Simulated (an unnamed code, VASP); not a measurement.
**Two plane-wave programs on MnO**

```
CELL_PARAMETERS angstrom
0.00000 2.26645 2.26645
2.26645 0.00000 2.26645
2.26645 2.26645 0.00000
ATOMIC_POSITIONS crystal
Mn 0.00000 0.00000 0.00000
O 0.50000 0.50000 0.50000
```

Alike in both runs: task single point; functional PBE; k mesh 12 × 12 × 12; occupations gaussian, width 0.05 eV; collinear spin; Hubbard terms Mn d U = 3.9 eV.

```csv
,VASP,unnamed code
version,VASP 6.6.1,unnamed code
potentials or method,"VASP PAW PBE potentials, release 64 (Mn_sv, O)","scalar-relativistic, plane waves, PAW"
plane-wave cutoff (eV),700,420
valence electrons in the cell,21,21
```

```csv
,VASP,unnamed code,unnamed code less VASP
gap on the k mesh at the Fermi level (eV),0.06,0.02,-0.047
least direct gap on the mesh (eV),2.29,1.40,-0.889
pressure (GPa),-2.6,0.0,+2.61
net moment per atom (μB),2.50,2.50,0.000
size of the moment on the site where the two differ most (μB),4.51,4.32,-0.183
```

Site moments also hang on the region over which each program counts them. The programs project onto different local orbitals, so the same U acts differently, and such runs can settle in different states. The unnamed code's warnings: filled band counts differ across k points, stability check not made.

Run times:

|  | VASP | unnamed code |
| --- | --- | --- |
| wall time | not given | 2.2 s |
| run on | 1 core | 2 threads |
| processor | AMD EPYC 7R43 (Zen 3) | AMD EPYC 9R14 (Zen 4) |
| launch command | `mpirun -np 1 vasp_std > vasp.out` | `dft run input.yaml --threads 2 --pin off --max-ram 5120MiB --backend cpu --events-out ev --progress --plain --runs-dir out` |

Each time is that of a single run on a shared host, so it is rough. A time includes anything else that the run computed. The unnamed code was a development build. These times show the scale of the cost.
